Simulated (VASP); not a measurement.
# LiH12ClO6 in VASP: notebook

Runs on LiH12ClO6. Level: PBE+D3(BJ). Tasks: single point, molecular dynamics.

All numbers are computed with VASP 6.6.1; they aren't measurements. Logs are shortened: lines on timing, memory, paths and dates and some standing lists are left out, and cuts for length are marked.

## (1) The cell of the first run

The cell holds a disordered packing, 20 atoms: a = 5.864 Å, b = 5.864 Å, c = 5.864 Å, α = 90.00°, β = 90.00°, γ = 90.00°.

## (2) Single point, PBE+D3(BJ)

Contents of INCAR:

```
  ALGO = Normal
  EDIFF = 1E-6
  ENCUT = 650
  GGA = PE
  GGA_COMPAT = F
  ISIF = 2
  ISMEAR = -1
  IVDW = 12
  LASPH = T
  LCHARG = T
  LELF = T
  LREAL = F
  LVHAR = T
  LWAVE = F
  NBANDS = 45
  NELM = 120
  PREC = Accurate
  SIGMA = 0.02
```

Contents of KPOINTS:

```
k-points
0
Gamma
  1 1 1
```

Contents of POSCAR:

```
LiH12ClO6
1.0
    5.8635890000      0.0000000000      0.0000000000
    0.0000000000      5.8635890000      0.0000000000
    0.0000000000      0.0000000000      5.8635890000
O H Li Cl
6 12 1 1
Direct
    0.2952287413      0.1751657560      0.8837931854
    0.6597836240      0.6824318689      0.4312717007
    0.4792798404      0.1632447295      0.3719906017
    0.8131709095      0.2721541363      0.6350206333
    0.8264221793      0.8862831280      0.8271555186
    0.2238049086      0.5284306250      0.6103770234
    0.4012730087      0.0501569943      0.8695527603
    0.2980938807      0.2691184529      0.7366648652
    0.5224615845      0.6094560857      0.4932132863
    0.7451238482      0.7423780896      0.5643983574
    0.4748115872      0.0168668029      0.2883728720
    0.4229150440      0.2716254499      0.2442872446
    0.7311221847      0.2616827339      0.4884380539
    0.9615442010      0.3477904062      0.6309105225
    0.7836326864      1.0164593733      0.7367842460
    0.9723225826      0.9532045988      0.8788133002
    0.2028450493      0.5883427368      0.7682837252
    0.1753363000      0.6332128667      0.4813263685
    0.7998855309      0.7642077233      0.1757285512
    0.1790712139      0.7636449280      0.1741424919
```

Potentials or basis: VASP PAW PBE potentials, release 64 (O, H, Li_sv, Cl).

The run is started by

```console
cat potpaw_PBE.64/O/POTCAR potpaw_PBE.64/H/POTCAR potpaw_PBE.64/Li_sv/POTCAR potpaw_PBE.64/Cl/POTCAR > POTCAR
mpirun -np 1 vasp_gam > vasp.out
```

OUTCAR:

```text
EDIFF = 1E-6
   ENCUT = 650
   GGA = PE
   ISIF = 2
   ISMEAR = -1
   IVDW = 12
   LASPH = T
   LREAL = F
   NELM = 120
   PREC = Accurate
 IVDW          = 12

 ion  position               nearest neighbor table
   1  0.295  0.175  0.884-   7 0.96   8 1.02
   2  0.660  0.682  0.431-   9 0.98  10 0.99  19 1.77
   3  0.479  0.163  0.372-  11 0.99  12 1.04
   4  0.813  0.272  0.635-  14 0.98  13 0.99
   5  0.826  0.886  0.827-  15 0.96  16 0.99  19 2.17
   6  0.224  0.528  0.610-  17 1.00  18 1.02
   7  0.401  0.050  0.870-   1 0.96
   8  0.298  0.269  0.737-   1 1.02
   9  0.522  0.609  0.493-   2 0.98
  10  0.745  0.742  0.564-   2 0.99
  11  0.475  0.017  0.288-   3 0.99
  12  0.423  0.272  0.244-   3 1.04
  13  0.731  0.262  0.488-   4 0.99
  14  0.962  0.348  0.631-   4 0.98
  15  0.784  0.016  0.737-   5 0.96
  16  0.972  0.953  0.879-   5 0.99
  17  0.203  0.588  0.768-   6 1.00
  18  0.175  0.633  0.481-   6 1.02
  19  0.800  0.764  0.176-   2 1.77   5 2.17  20 2.22
  20  0.179  0.764  0.174-  19 2.22

  LATTYP: Found a simple cubic cell.
 ALAT       =     5.8635890000

  Lattice vectors:

 A1 = (   5.8635890000,   0.0000000000,   0.0000000000)
 A2 = (   0.0000000000,   5.8635890000,   0.0000000000)
 A3 = (   0.0000000000,   0.0000000000,   5.8635890000)

Analysis of symmetry for initial positions (statically):
=====================================================================
 Subroutine PRICEL returns:
 Original cell was already a primitive cell.

 Routine SETGRP: Setting up the symmetry group for a
 simple cubic supercell.

 Subroutine GETGRP returns: Found  1 space group operations
 (whereof  1 operations were pure point group operations)
 out of a pool of 48 trial point group operations.

The static configuration has the point symmetry C_1 .

Analysis of symmetry for dynamics (positions and initial velocities):
=====================================================================
 Subroutine PRICEL returns:
 Original cell was already a primitive cell.

 Routine SETGRP: Setting up the symmetry group for a
 simple cubic supercell.

 Subroutine GETGRP returns: Found  1 space group operations
 (whereof  1 operations were pure point group operations)
 out of a pool of 48 trial point group operations.

The dynamic configuration has the point symmetry C_1 .

 Subroutine INISYM returns: Found  1 space group operations
 (whereof  1 operations are pure point group operations),
 and found     1 'primitive' translations

----------------------------------------------------------------------------------------

                                     Primitive cell

  volume of cell :     201.6000

  direct lattice vectors                    reciprocal lattice vectors
     5.863589000  0.000000000  0.000000000     0.170544013  0.000000000  0.000000000
     0.000000000  5.863589000  0.000000000     0.000000000  0.170544013  0.000000000
     0.000000000  0.000000000  5.863589000     0.000000000  0.000000000  0.170544013

  length of vectors
     5.863589000  5.863589000  5.863589000     0.170544013  0.170544013  0.170544013

  position of ions in fractional coordinates (direct lattice)
     0.295228741  0.175165756  0.883793185
     0.659783624  0.682431869  0.431271701
     0.479279840  0.163244730  0.371990602
     0.813170910  0.272154136  0.635020633
     0.826422179  0.886283128  0.827155519
     0.223804909  0.528430625  0.610377023
[... 12 lines left out ...]
     0.799885531  0.764207723  0.175728551
     0.179071214  0.763644928  0.174142492

  ion indices of the primitive-cell ions
   primitive index   ion index
                 1           1
                 2           2
                 3           3
                 4           4
                 5           5
                 6           6
[... 12 lines left out ...]
                19          19
                20          20

----------------------------------------------------------------------------------------

 KPOINTS: k-points

Automatic generation of k-mesh.
 Grid dimensions read from file:
 generate k-points for:    1    1    1

 Generating k-lattice:

  Cartesian coordinates                     Fractional coordinates (reciprocal lattice)
     0.170544013  0.000000000  0.000000000     1.000000000  0.000000000  0.000000000
     0.000000000  0.170544013  0.000000000     0.000000000  1.000000000  0.000000000
     0.000000000  0.000000000  0.170544013     0.000000000  0.000000000  1.000000000

  Length of vectors
     0.170544013  0.170544013  0.170544013

  Shift w.r.t. Gamma in fractional coordinates (k-lattice)
     0.000000000  0.000000000  0.000000000

 Subroutine IBZKPT returns following result:
 ===========================================

 Found      1 irreducible k-points:

 Following reciprocal coordinates:
            Coordinates               Weight
  0.000000  0.000000  0.000000      1.000000
   k-points           NKPTS =      1   k-points in BZ     NKDIM =      1   number of bands    NBANDS=     45
   number of dos      NEDOS =    301   number of ions     NIONS =     20
   total plane-waves  NPLWV = 125000
   dimension x,y,z NGX =    50 NGY =   50 NGZ =   50
   dimension x,y,z NGXF=   100 NGYF=  100 NGZF=  100
   ions per type =               6  12   1   1
   NGX,Y,Z   is equivalent  to a cutoff of  14.18, 14.18, 14.18 a.u.
   NGXF,Y,Z  is equivalent  to a cutoff of  28.35, 28.35, 28.35 a.u.
 SYSTEM =  unknown system
   PREC   = accura    normal or accurate (medium, high low for compatibility)
   ISTART =      0    job   : 0-new  1-cont  2-samecut
   ICHARG =      2    charge: 1-file 2-atom 10-const
   ISPIN  =      1    spin polarized calculation?
   LNONCOLLINEAR =      F non collinear calculations
   LSORBIT =      F    spin-orbit coupling
   LASPH  =      T    aspherical Exc in radial PAW
   ENCUT  =  650.0 eV  47.77 Ry    6.91 a.u.  12.19 12.19 12.19*2*pi/ulx,y,z
   NELM   =    120;   NELMIN=  2; NELMDL= -5     # of ELM steps
   EDIFF  = 0.1E-05   stopping-criterion for ELM
   LREAL  =      F    real-space projection
   EDIFFG = 0.1E-04   stopping-criterion for IOM
   NSW    =      0    number of steps for IOM
   IBRION =     -1    ionic relax: 0-MD 1-quasi-New 2-CG
   NFREE  =      0    steps in history (QN), initial steepest desc. (CG)
   ISIF   =      2    stress and relaxation
   ISYM   =      2    0-nonsym 1-usesym 2-fastsym
   POTIM  = 0.5000    time-step for ionic-motion
   TEBEG  =    0.0;   TEEND  =   0.0 temperature during run
   PSTRESS=    0.0 pullay stress
   NELECT =      58.0000    total number of electrons
   NUPDOWN=      -1.0000    fix difference up-down
   EMIN   =  10.00;   EMAX   =-10.00  energy-range for DOS
   EFERMI =   0.00;   METHOD = LEGACY
   ISMEAR =    -1;   SIGMA  =   0.02  broadening in eV -4-tet -1-fermi 0-gaus
   EFERMI_NEDOS =   21; number of points for ismear=-14 and -15
   IALGO  =     38    algorithm
   IMIX   =      4    mixing-type and parameters
     AMIX     =   0.40;   BMIX     =  1.00
     AMIX_MAG =   1.60;   BMIX_MAG =  1.00
  volume/ion in A,a.u.               =      10.08        68.02
  Fermi-wavevector in a.u.,A,eV,Ry     =   1.080739  2.042300 15.891548  1.167996
  Thomas-Fermi vector in A             =   2.216737
   LORBIT       =      0    0 simple, 1 ext, 2 COOP (PROOUT), +10 PAW based schemes
   GGA     = PE    functional components
   LHFCALC =     F    Hartree Fock is set to
   AEXX    =    0.0000 exact exchange contribution
   IVDW    =    12    specifies the selected vdW correction
   LEPSILON=     F    determine dielectric tensor
   LRPA    =     F    only Hartree local field effects (RPA)
 non-spin polarized calculation
  energy-cutoff  :      650.00
  volume of cell :      201.60
 maximum number of plane-waves:      3761
 NGX is ok and might be reduce to    50

 number of electron      57.9999995 magnetization

 Free energy of the ion-electron system (eV)
  ---------------------------------------------------
  ext. energy  EPLUGINS =         0.00000000
  ---------------------------------------------------
  free energy    TOTEN  =       -93.80032883 eV

  energy without entropy =      -93.80032883  energy(sigma->0) =      -93.80032883

 E-fermi :  -1.9257     XC(G=0):  -7.3196

 val. band max:       -2.5052683360   @ k =   0.0000   0.0000   0.0000
 cond. band min:       2.0437112239   @ k =   0.0000   0.0000   0.0000
 fundamental gap:      4.5489795599
 Fermi energy:        -1.9256960941

 k-point     1 :       0.0000    0.0000    0.0000
  band No.  band energies     occupation
      1     -45.8495      2.00000
      2     -21.9427      2.00000
      3     -21.5345      2.00000
      4     -21.3669      2.00000
      5     -21.0556      2.00000
      6     -20.5308      2.00000
[... 33 lines left out ...]
     40       8.0952      0.00000
     41       8.3001      0.00000
 [bands above 41 left out]

------------------------ aborting loop because EDIFF is reached ----------------------------------------

 Edisp (eV)   -1.00314

 E8    (eV) :    -0.2455

  FORCE on cell =-STRESS in cart. coord.  units (eV):
  Direction    XX          YY          ZZ          XY          YZ          ZX
  --------------------------------------------------------------------------------------
  -------------------------------------------------------------------------------------
  Total       0.99908     2.87932    -2.04307    -1.61037    -0.86497     0.76130
  in kB       7.94000    22.88286   -16.23691   -12.79808    -6.87416     6.05029
  external pressure =        4.86 kB  Pullay stress =        0.00 kB

 VOLUME and BASIS-vectors are now :
 -----------------------------------------------------------------------------
  energy-cutoff  :      650.00
  volume of cell :      201.60
      direct lattice vectors                 reciprocal lattice vectors
     5.863589000  0.000000000  0.000000000     0.170544013  0.000000000  0.000000000
     0.000000000  5.863589000  0.000000000     0.000000000  0.170544013  0.000000000
     0.000000000  0.000000000  5.863589000     0.000000000  0.000000000  0.170544013

 POSITION                                       TOTAL-FORCE (eV/Angst)
 -----------------------------------------------------------------------------------
      1.73110      1.02710      5.18220        -0.559415      1.158468     -0.919975
      3.86870      4.00150      2.52880         0.129378      0.347537      0.401447
      2.81030      0.95720      2.18120        -0.448350      1.113967     -2.518403
      4.76810      1.59580      3.72350        -0.144970     -0.247029      0.436209
      4.84580      5.19680      4.85010         0.536675     -1.375420      1.415660
      1.31230      3.09850      3.57900         0.021706      0.042241      0.737681
[... 12 lines left out ...]
      4.69020      4.48100      1.03040         0.053130      0.073692     -0.966089
      1.05000      4.47770      1.02110         0.125970     -0.127638     -0.151584
 -----------------------------------------------------------------------------------
    total drift:                                0.000127     -0.000832     -0.000515

  FREE ENERGIE OF THE ION-ELECTRON SYSTEM (eV)
  ---------------------------------------------------
  free  energy   TOTEN  =       -94.8034725345 eV

  energy  without entropy=      -94.8034725345  energy(sigma->0) =      -94.80347253
```

It took 46 s on 1 thread of Intel Xeon (Emerald Rapids), shared host; peak memory 0.34 GiB.

Results:

| Item | Value |
| --- | --- |
| Free energy | -94.8035 eV |
| Pressure | 0.5 GPa |
| Largest force | 2.790 eV/Å |
| Dispersion energy per atom | -0.050 eV |

Forces in eV/Å, atoms in the order of the input:
```
O   -0.559  1.158 -0.920
O    0.129  0.348  0.401
O   -0.448  1.114 -2.518
O   -0.145 -0.247  0.436
O    0.537 -1.375  1.416
O    0.022  0.042  0.738
H    0.172 -0.079 -0.296
H    0.353 -1.214  1.257
H    0.002  0.030  0.054
H   -0.178 -0.390  0.092
H   -0.348  0.274  0.576
H    0.482 -1.364  1.563
H    0.160  0.209  0.064
H   -0.054  0.035 -0.603
H   -0.671  1.878 -0.860
H    0.273 -0.483  0.045
H   -0.039  0.304 -1.034
H    0.134 -0.186  0.707
Li   0.053  0.074 -0.966
Cl   0.126 -0.128 -0.152
```

Levels at points of the mesh, in eV from the Fermi level:
```
           k point  band 25  band 26  band 27  band 28  band 29  band 30  band 31  band 32  band 33  band 34
(0.00, 0.00, 0.00)    -1.37    -1.26    -0.87    -0.70    -0.58     3.97     6.93     7.73     7.89     8.26
```

Caveat: the k points lie up to 1.07 Å⁻¹ apart, too coarse for converged energies, forces and pressures.

(Continued in part 2 of 2.)
